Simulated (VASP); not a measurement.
# PbS (R-3m) in VASP: single point with PBE

Aim: the single point of PbS with PBE.

Everything below comes from runs of VASP 6.6.1. Logs are shortened: lines on timing, memory, paths and dates and some standing lists are left out, and cuts for length are marked.

## (1) The cell of the first run

It takes space group R-3m (No. 166, trigonal). Conventional cell: a = 4.291 Å, b = 4.291 Å, c = 10.303 Å, α = 90.00°, β = 90.00°, γ = 120.00°. Within 4.0 Å of Pb (site symmetry -3m) lie 6 S at 3.01 Å. Within 4.0 Å of S (site symmetry -3m) lie 6 Pb at 3.01 Å.

## (2) Single point, PBE (strained cell)

INCAR

```
ALGO     = Normal         # electronic algorithm
EDIFF    = 1E-6           # SCF threshold, eV
ENCUT    = 500            # plane-wave cutoff, eV
GGA      = PE             # functional
GGA_COMPAT= False        
ISIF     = 2              # what is computed and relaxed
ISMEAR   = 0              # smearing method
LASPH    = True           # aspherical terms in the spheres
LCHARG   = False          # write CHGCAR
LREAL    = False          # projectors in reciprocal space
LWAVE    = False          # write WAVECAR
NBANDS   = 17             # bands
NELM     = 120            # most SCF steps
PREC     = Accurate       # precision mode
SIGMA    = 0.02           # smearing width, eV
```

KPOINTS

```
k-points
0
Gamma
  9 9 9
```

POSCAR

```
PbS
1.0
   -0.0401666184      2.9943551732      2.9943551732
    2.9943551732     -0.0401666184      2.9943551732
    2.9943551732      2.9943551732     -0.0401666184
Pb S
1 1
Direct
    0.0000000000      0.0000000000      0.0000000000
    0.5000000000      0.5000000000      0.5000000000
```

Potentials or basis: VASP PAW PBE potentials, release 64 (Pb_d, S).

On the command line:

```bash
> cat potpaw_PBE.64/Pb_d/POTCAR potpaw_PBE.64/S/POTCAR > POTCAR
> mpirun -np 1 vasp_std > vasp.out
```

OUTCAR:

```text
EDIFF = 1E-6
   ENCUT = 500
   GGA = PE
   ISIF = 2
   ISMEAR = 0
   LASPH = True
   LREAL = False
   NELM = 120
   PREC = Accurate

 ion  position               nearest neighbor table
   1  0.000  0.000  0.000-   2 3.01   2 3.01   2 3.01   2 3.01   2 3.01   2 3.01
   2  0.500  0.500  0.500-   1 3.01   1 3.01   1 3.01   1 3.01   1 3.01   1 3.01

  LATTYP: Found a trigonal (rhomboedric) cell.
 ALAT       =     4.2348481866
 COS(alpha) =     0.4865421133

  Lattice vectors:

 A1 = (  -0.0401666184,   2.9943551732,   2.9943551732)
 A2 = (   2.9943551732,  -0.0401666184,   2.9943551732)
 A3 = (   2.9943551732,   2.9943551732,  -0.0401666184)

Analysis of symmetry for initial positions (statically):
=====================================================================
 Subroutine PRICEL returns:
 Original cell was already a primitive cell.

 Routine SETGRP: Setting up the symmetry group for a
 trigonal (rhombohedral) supercell.

 Subroutine GETGRP returns: Found 12 space group operations
 (whereof 12 operations were pure point group operations)
 out of a pool of 12 trial point group operations.

The static configuration has the point symmetry D_3d.

Analysis of symmetry for dynamics (positions and initial velocities):
=====================================================================
 Subroutine PRICEL returns:
 Original cell was already a primitive cell.

 Routine SETGRP: Setting up the symmetry group for a
 trigonal (rhombohedral) supercell.

 Subroutine GETGRP returns: Found 12 space group operations
 (whereof 12 operations were pure point group operations)
 out of a pool of 12 trial point group operations.

The dynamic configuration has the point symmetry D_3d.

 Subroutine INISYM returns: Found 12 space group operations
 (whereof 12 operations are pure point group operations),
 and found     1 'primitive' translations

----------------------------------------------------------------------------------------

                                     Primitive cell

  volume of cell :      54.7761

  direct lattice vectors                    reciprocal lattice vectors
    -0.040166618  2.994355173  2.994355173    -0.163658020  0.165883196  0.165883196
     2.994355173 -0.040166618  2.994355173     0.165883196 -0.163658020  0.165883196
     2.994355173  2.994355173 -0.040166618     0.165883196  0.165883196 -0.163658020

  length of vectors
     4.234848187  4.234848187  4.234848187     0.286039187  0.286039187  0.286039187

  position of ions in fractional coordinates (direct lattice)
     0.000000000  0.000000000  0.000000000
     0.500000000  0.500000000  0.500000000

  ion indices of the primitive-cell ions
   primitive index   ion index
                 1           1
                 2           2

----------------------------------------------------------------------------------------

 KPOINTS: k-points

Automatic generation of k-mesh.
 Grid dimensions read from file:
 generate k-points for:    9    9    9

 Generating k-lattice:

  Cartesian coordinates                     Fractional coordinates (reciprocal lattice)
    -0.018184224  0.018431466  0.018431466     0.111111111 -0.000000000 -0.000000000
     0.018431466 -0.018184224  0.018431466    -0.000000000  0.111111111 -0.000000000
     0.018431466  0.018431466 -0.018184224    -0.000000000 -0.000000000  0.111111111

  Length of vectors
     0.031782132  0.031782132  0.031782132

  Shift w.r.t. Gamma in fractional coordinates (k-lattice)
     0.000000000  0.000000000  0.000000000

 Subroutine IBZKPT returns following result:
 ===========================================

 Found     85 irreducible k-points:

 Following reciprocal coordinates:
            Coordinates               Weight
  0.000000  0.000000  0.000000      1.000000
  0.111111 -0.000000 -0.000000      6.000000
  0.222222  0.000000  0.000000      6.000000
  0.333333  0.000000  0.000000      6.000000
  0.444444  0.000000  0.000000      6.000000
  0.111111  0.111111  0.000000      6.000000
[... 16 lines left out ...]
 -0.333333  0.333333  0.000000      6.000000
  0.444444  0.444444 -0.000000      6.000000
 [... further k-points ...]
   k-points           NKPTS =     85   k-points in BZ     NKDIM =     85   number of bands    NBANDS=     17
   number of dos      NEDOS =    301   number of ions     NIONS =      2
   total plane-waves  NPLWV =  32768
   dimension x,y,z NGX =    32 NGY =   32 NGZ =   32
   dimension x,y,z NGXF=    64 NGYF=   64 NGZF=   64
   ions per type =               1   1
   NGX,Y,Z   is equivalent  to a cutoff of  12.56, 12.56, 12.56 a.u.
   NGXF,Y,Z  is equivalent  to a cutoff of  25.12, 25.12, 25.12 a.u.
 SYSTEM =  unknown system
   PREC   = accura    normal or accurate (medium, high low for compatibility)
   ISTART =      0    job   : 0-new  1-cont  2-samecut
   ICHARG =      2    charge: 1-file 2-atom 10-const
   ISPIN  =      1    spin polarized calculation?
   LNONCOLLINEAR =      F non collinear calculations
   LSORBIT =      F    spin-orbit coupling
   LASPH  =      T    aspherical Exc in radial PAW
   ENCUT  =  500.0 eV  36.75 Ry    6.06 a.u.   7.72  7.72  7.72*2*pi/ulx,y,z
   NELM   =    120;   NELMIN=  2; NELMDL= -5     # of ELM steps
   EDIFF  = 0.1E-05   stopping-criterion for ELM
   LREAL  =      F    real-space projection
   EDIFFG = 0.1E-04   stopping-criterion for IOM
   NSW    =      0    number of steps for IOM
   IBRION =     -1    ionic relax: 0-MD 1-quasi-New 2-CG
   NFREE  =      0    steps in history (QN), initial steepest desc. (CG)
   ISIF   =      2    stress and relaxation
   ISYM   =      2    0-nonsym 1-usesym 2-fastsym
   POTIM  = 0.5000    time-step for ionic-motion
   TEBEG  =    0.0;   TEEND  =   0.0 temperature during run
   PSTRESS=    0.0 pullay stress
   NELECT =      20.0000    total number of electrons
   NUPDOWN=      -1.0000    fix difference up-down
   EMIN   =  10.00;   EMAX   =-10.00  energy-range for DOS
   EFERMI =   0.00;   METHOD = LEGACY
   ISMEAR =     0;   SIGMA  =   0.02  broadening in eV -4-tet -1-fermi 0-gaus
   EFERMI_NEDOS =   21; number of points for ismear=-14 and -15
   IALGO  =     38    algorithm
   IMIX   =      4    mixing-type and parameters
     AMIX     =   0.40;   BMIX     =  1.00
     AMIX_MAG =   1.60;   BMIX_MAG =  1.00
  volume/ion in A,a.u.               =      27.39       184.82
  Fermi-wavevector in a.u.,A,eV,Ry     =   1.170095  2.211159 18.628038  1.369122
  Thomas-Fermi vector in A             =   2.306558
   LORBIT       =      0    0 simple, 1 ext, 2 COOP (PROOUT), +10 PAW based schemes
   GGA     = PE    functional components
   LHFCALC =     F    Hartree Fock is set to
   AEXX    =    0.0000 exact exchange contribution
   IVDW    =     0    specifies the selected vdW correction
   LEPSILON=     F    determine dielectric tensor
   LRPA    =     F    only Hartree local field effects (RPA)
 non-spin polarized calculation
 Gauss-broadening in eV      SIGMA  =   0.02
  energy-cutoff  :      500.00
  volume of cell :       54.78
 maximum number of plane-waves:      1402
   NGX = 15   NGY = 15   NGZ = 15

 number of electron      20.0000004 magnetization

 Free energy of the ion-electron system (eV)
  ---------------------------------------------------
  ext. energy  EPLUGINS =         0.00000000
  ---------------------------------------------------
  free energy    TOTEN  =        -8.76711460 eV

  energy without entropy =       -8.76711460  energy(sigma->0) =       -8.76711460

 E-fermi :   5.1466     XC(G=0):  -9.4556

 val. band max:        5.0267532250   @ k =   0.4444   0.0000   0.0000
 cond. band min:       5.7689836806   @ k =   0.4444   0.4444   0.4444
 fundamental gap:      0.7422304556
 Fermi energy:         5.1465569924

 k-point     1 :       0.0000    0.0000    0.0000
  band No.  band energies     occupation
      1     -11.5601      2.00000
      2     -11.5589      2.00000
      3     -11.5589      2.00000
      4     -11.5397      2.00000
      5     -11.5397      2.00000
      6      -7.9730      2.00000
[... 9 lines left out ...]
     16      12.2237      0.00000
     17      13.9970      0.00000

 k-point     2 :       0.1111   -0.0000   -0.0000
  band No.  band energies     occupation
      1     -11.5592      2.00000
      2     -11.5582      2.00000
      3     -11.5561      2.00000
      4     -11.5409      2.00000
      5     -11.5392      2.00000
      6      -7.8762      2.00000
[... 9 lines left out ...]
     16      12.4762      0.00000
     17      14.8657      0.00000

 k-point     3 :       0.2222    0.0000    0.0000
  band No.  band energies     occupation
      1     -11.5611      2.00000
      2     -11.5596      2.00000
      3     -11.5522      2.00000
      4     -11.5383      2.00000
      5     -11.5333      2.00000
      6      -7.6036      2.00000
[... 9 lines left out ...]
     16      13.1497      0.00000
     17      16.4600      0.00000

 k-point     4 :       0.3333    0.0000    0.0000
  band No.  band energies     occupation
      1     -11.5678      2.00000
      2     -11.5634      2.00000
      3     -11.5527      2.00000
      4     -11.5275      2.00000
      5     -11.5232      2.00000
      6      -7.2233      2.00000
[... 9 lines left out ...]
     16      14.1457      0.00000
     17      17.1430      0.00000
[... 343 lines left out ...]
      1     -11.6308      2.00000
      2     -11.5640      2.00000
      3     -11.5335      2.00000
      4     -11.5183      2.00000
      5     -11.5146      2.00000
      6      -6.5343      2.00000
[... 9 lines left out ...]
     16      16.1218      0.00000
     17      17.5024      0.00000

 k-point    23 :      -0.3333    0.3333    0.0000
  band No.  band energies     occupation
      1     -11.6126      2.00000
      2     -11.5497      2.00000
      3     -11.5418      2.00000
      4     -11.5280      2.00000
      5     -11.5211      2.00000
      6      -6.5649      2.00000
[... 9 lines left out ...]
     16      15.2929      0.00000
     17      16.9379      0.00000

 k-point    24 :       0.4444    0.4444   -0.0000
  band No.  band energies     occupation
      1     -11.6544      2.00000
      2     -11.5785      2.00000
      3     -11.5202      2.00000
      4     -11.5113      2.00000
      5     -11.5077      2.00000
      6      -6.5545      2.00000
[... 9 lines left out ...]
     16      17.1152      0.00000
     17      17.4639      0.00000

 [... further k-points ...]

------------------------ aborting loop because EDIFF is reached ----------------------------------------

  FORCE on cell =-STRESS in cart. coord.  units (eV):
  Direction    XX          YY          ZZ          XY          YZ          ZX
  --------------------------------------------------------------------------------------
  -------------------------------------------------------------------------------------
  Total       -0.2029146     -0.2029146     -0.2029146      0.0895453      0.0895453      0.0895453
  in kB       -5.9351643     -5.9351643     -5.9351643      2.6191614      2.6191614      2.6191614
  external PRESSURE =      -5.9351643 kB  Pullay stress =       0.0000000 kB

 VOLUME and BASIS-vectors are now :
 -----------------------------------------------------------------------------
  energy-cutoff  :      500.00
  volume of cell :       54.78
      direct lattice vectors                 reciprocal lattice vectors
    -0.040166618  2.994355173  2.994355173    -0.163658020  0.165883196  0.165883196
     2.994355173 -0.040166618  2.994355173     0.165883196 -0.163658020  0.165883196
     2.994355173  2.994355173 -0.040166618     0.165883196  0.165883196 -0.163658020

 POSITION                                       TOTAL-FORCE (eV/Angst)
 -----------------------------------------------------------------------------------
      0.00000      0.00000      0.00000         0.000000     -0.000000     -0.000000
      2.97427      2.97427      2.97427        -0.000000      0.000000      0.000000
 -----------------------------------------------------------------------------------
    total drift:                                0.000000     -0.000000     -0.000000

  FREE ENERGIE OF THE ION-ELECTRON SYSTEM (eV)
  ---------------------------------------------------
  free  energy   TOTEN  =        -8.7671145956 eV

  energy  without entropy=       -8.7671145956  energy(sigma->0) =       -8.76711460
```

Run time: 40 s. Hardware: 1 thread of Intel Xeon 8481C, shared host; peak memory 0.22 GiB.

What came out:

- Free energy: -8.7671 eV
- Pressure: -0.6 GPa
- Band gap on the k mesh: 0.74 eV (least direct gap 0.83 eV)

Levels at points of the mesh, in eV from the valence-band top:
```csv
k point,band 6,band 7,band 8,band 9,band 10,band 11,band 12,band 13,band 14,band 15
"(0.00, 0.00, 0.00)",-13.00,-5.96,-1.81,-1.81,-1.67,5.22,5.24,5.24,6.94,6.94
```

Caveat: the cell differs from its parent crystal (strained cell); spin-orbit coupling is left out, which moves the levels of the heavy elements.
